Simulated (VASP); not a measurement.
AlP: single point with r2SCAN

AlP:

```xyz
2
Lattice="3.8496 0.0000 0.0002 -1.9248 3.3339 0.0000 1.9250 1.1114 3.1737" Properties=species:S:1:pos:R:3 pbc="T T T"
P     0.0001    2.2226    1.5915
Al    1.9249    1.1113    0.7889
```

| Quantity | Value |
| --- | --- |
| Program | VASP 6.6.1 |
| Task | single point |
| Functional | r2SCAN |
| Potentials or basis | VASP PAW PBE potentials, release 64 (P, Al) |
| Cutoff | 550 eV |
| k mesh | 9 × 9 × 8 |
| Occupations | gaussian, width 0.02 eV |
| Spin | no spin polarisation |
| Dipole correction | no |
| Further INCAR settings | ALGO = Normal; EDIFF = 1e-06; NBANDS = 11; ISYM = 0 |

```yaml
Pressure: 0.5 GPa
Largest_force: 0.005 eV/Å
Band_gap_on_the_k_mesh: 1.96 eV, indirect (least direct gap 3.95 eV)
```

Forces on the atoms (eV/Å):
```
P    0.000  0.000 -0.005
Al   0.000  0.000  0.005
```

Stress tensor (GPa, compression positive):
```
 0.97  0.00  0.00
 0.00  0.97  0.00
 0.00  0.00 -0.32
```

Levels at points of the mesh, in eV from the valence-band top:
```csv
k point,band 1,band 2,band 3,band 4,band 5,band 6,band 7,band 8,band 9
"(0.00, 0.00, 0.00)",-12.01,-0.09,0.00,0.00,3.95,4.88,4.99,4.99,9.28
"(0.00, 0.00, 0.50)",-10.30,-5.72,-0.77,-0.77,3.38,5.25,5.25,8.97,12.08
```

Run time: 6.1 min on 1 thread of Intel(R) Xeon(R) Platinum 8488C (Sapphire Rapids) (shared host), peak memory 0.28 GiB.

Caveat: the PAW data sets were made with another functional, which shifts forces and pressure a little. A k mesh can miss the band edges.
